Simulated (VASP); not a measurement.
Write the native input for VASP 6.6.1 that does the following.

```
Task                   : single point
Functional             : PBE
Potentials or basis    : VASP PAW PBE potentials, release 64 (Mn_pv)
Cutoff                 : 520 eV
k mesh                 : 20 × 20 × 20
Occupations            : gaussian, width 0.05 eV
Spin                   : collinear spin
Starting moments       : [0.09] μB
Dipole correction      : no
Further INCAR settings : ALGO = Fast; EDIFF = 1e-06; NBANDS = 16
```

The structure of Mn lies in POSCAR:

```
Mn
1.0
    0.0000000000      1.7510215378      1.7510215378
    1.7510215378      0.0000000000      1.7510215378
    1.7510215378      1.7510215378      0.0000000000
Mn
1
Direct
    0.0000000000      0.0000000000      0.0000000000
```

This isn't the form of Mn at room conditions, which is a 58-atom cubic cell.

One way to write it, as run:

INCAR

```
PREC     = Accurate       # precision mode
ENCUT    = 520            # plane-wave cutoff, eV
EDIFF    = 1E-6           # SCF threshold, eV
ISMEAR   = 0              # smearing method
SIGMA    = 0.05           # smearing width, eV
LREAL    = False          # projectors in reciprocal space
LASPH    = True           # aspherical terms in the spheres
NELM     = 150            # most SCF steps
ALGO     = Fast           # electronic algorithm
ISIF     = 2              # what is computed and relaxed
LWAVE    = False          # write WAVECAR
LCHARG   = False          # write CHGCAR
ISPIN    = 2              # spin polarisation
MAGMOM   = 0.09           # initial moments
LORBIT   = 11             # projections on sites
LMAXMIX  = 4              # l up to which the mixer works
GGA      = PE             # functional
NBANDS   = 16             # bands
```

KPOINTS

```
regular mesh
0
Gamma
  20 20 20
```

Potentials or basis: VASP PAW PBE potentials, release 64 (Mn_pv).

The run is started by

```console
$ cat potpaw_PBE.64/Mn_pv/POTCAR > POTCAR
$ mpirun -np 1 vasp_std > vasp.out
```

Results of the run:

| Quantity | Value |
| --- | --- |
| Pressure | -0.1 GPa |
| Net moment | 0.00 μB per cell |
| Valence electrons inside the program's atomic spheres | Mn 11.98 |

Run time: 55 s on 1 thread of Intel(R) Xeon(R) 6975P-C (Granite Rapids) (shared host), peak memory 0.17 GiB.
